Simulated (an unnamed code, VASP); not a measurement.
**LaAl2SiRu2: VASP beside the unnamed code**

```
La Si Al Ru
1.0
     4.39511    0.00000    0.00000
     0.00000    4.39511    0.00000
     0.00000    0.00000    5.82492
La Si Al Ru
1 1 2 2
Cartesian
  0.0000 0.0000 2.9125
  0.0000 0.0000 0.0000
  2.1976 2.1976 1.4861
  2.1976 2.1976 4.3388
  0.0000 2.1976 0.0000
  2.1976 0.0000 0.0000
```

Alike in both runs: functional PBEsol; k mesh 4 × 4 × 3; occupations fermi-dirac, width 0.0104 eV; no spin polarisation.

The unnamed code relaxed the structure, and its values are those at the end. VASP's run is a single point on that final structure, the one shown.

|  | VASP | unnamed code |
| --- | --- | --- |
| version | VASP 6.6.1 | unnamed code |
| potentials or method | VASP PAW PBE potentials, release 64 (La, Si, Al, Ru_pv) | PAW plane waves |
| plane-wave cutoff (eV) | 520 | 420 |
| valence electrons in the cell | 49 | 53 |

```tsv
	VASP	unnamed code	unnamed code less VASP
gap on the k mesh at the Fermi level (eV)	none	none	-
pressure (GPa)	0.1	0.0	-0.08
```

VASP's potentials were made for PBE, not for PBEsol. A gap of «none» marks a metal or a gap that the smearing closes. VASP's potentials hold 49 valence electrons a cell and the unnamed code's 53, so a difference there can come from the potentials and not from the codes.

Neither program's run includes spin-orbit coupling.

How long it took:

- unnamed code: 16 s of wall time on 1 thread of an Intel Xeon Platinum 8488C (Sapphire Rapids), started by `dft run input.yaml --threads 1 --pin off --max-ram 2560MiB --backend cpu --events-out ev --progress --plain --runs-dir out`.

Each run was timed once on a host shared with other jobs, which can slow it. The unnamed code's time covers its whole relaxation, of 5 steps. The unnamed code was a development build.
